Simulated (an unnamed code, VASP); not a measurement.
## One calculation of GeMo, two programs

POSCAR

```
GeMo
1.0
    3.2063156255      0.0000000000      0.0000000000
   -1.6031578127      2.7767507842      0.0000000000
    0.0000000000      0.0000000000      3.6061746810
Ge Mo
1 1
Direct
    0.6666666667      0.3333333333      0.5000000000
    0.0000000000      0.0000000000      0.0000000000
```

File INCAR.step1:

```
SYSTEM = GeMo
PREC = Accurate
ENCUT = 550
ISMEAR = -5
SIGMA = 0.1
LREAL = .False.
LASPH = .True.
NELM = 120
NBANDS = 21
GGA = PE
ALGO = Normal
EDIFF = 1E-5
LWAVE = .True.
LCHARG = .False.
GGA_COMPAT = .False.
```

INCAR.step2

```
SYSTEM = GeMo
PREC = Accurate
ENCUT = 550
EDIFF = 1E-6
ISMEAR = -5
SIGMA = 0.1
LREAL = .False.
LASPH = .True.
NELM = 120
ALGO = Normal
ISIF = 2
LWAVE = .False.
LCHARG = .False.
METAGGA = R2SCAN
LMIXTAU = .True.
NBANDS = 21
ISTART = 1
GGA_COMPAT = .False.
```

KPOINTS

```
regular mesh
0
Gamma
  18 18 16
  0 0 0
```

Input for the unnamed code:

```yaml
crystal:
  lattice:
    - [3.2063156255, 0.0, 0.0]
    - [-1.6031578127, 2.7767507842, 0.0]
    - [0.0, 0.0, 3.606174681]
  atoms:
    - { symbol: Ge, position: [0.6666666667, 0.3333333333, 0.5] }
    - { symbol: Mo, position: [0.0, 0.0, 0.0] }
basis:
  ecutwfc: "700 eV"
kpoints:
  mp_grid: { grid: [18, 18, 16] }
hamiltonian:
  xc: r2scan
scf:
  occupations: { method: tetrahedron }
output:
  forces: true
  eigenvalues: true
  stress: true
```

Alike in both runs: task single point; functional r2SCAN; k mesh 18 × 18 × 16; occupations tetrahedron; no spin polarisation.

|  | VASP | unnamed code |
| --- | --- | --- |
| version | VASP 6.6.1 | unnamed code |
| potentials or method | VASP PAW PBE potentials, release 64 (Ge_d, Mo_sv) | scalar-relativistic, plane waves, PAW |
| plane-wave cutoff (eV) | 550 | 700 |
| valence electrons in the cell | 28 | 28 |

```csv
,VASP,unnamed code,unnamed code less VASP
gap on the k mesh at the Fermi level (eV),none,none,-
pressure (GPa),-2.7,-3.1,-0.37
"traceless stress, the component that is largest in VASP (GPa)",-1.49,-1.53,-0.033
```

VASP's potentials were made for PBE, not for r2SCAN. A gap of «none» marks a metal or a gap that the smearing closes. The unnamed code's warnings: band table not solved further, tetrahedron derivatives may miss energy slope.

Time and hardware:

|  | unnamed code | VASP |
| --- | --- | --- |
| wall time | 22 s | not given |
| run on | 1 thread | 1 core |
| processor | AMD EPYC 9R45 (Zen 5) | virtual AMD Turin |
| launch command | `dft run input.yaml --threads 1 --pin off --max-ram 2560MiB --backend cpu --events-out ev --progress --plain --runs-dir out` | `mpirun -np 1 vasp_std > vasp.out` |

Each run was timed once on a shared host, so it is rough. A time includes anything else that the run computed. The unnamed code was a development build. These times show the scale of the cost.
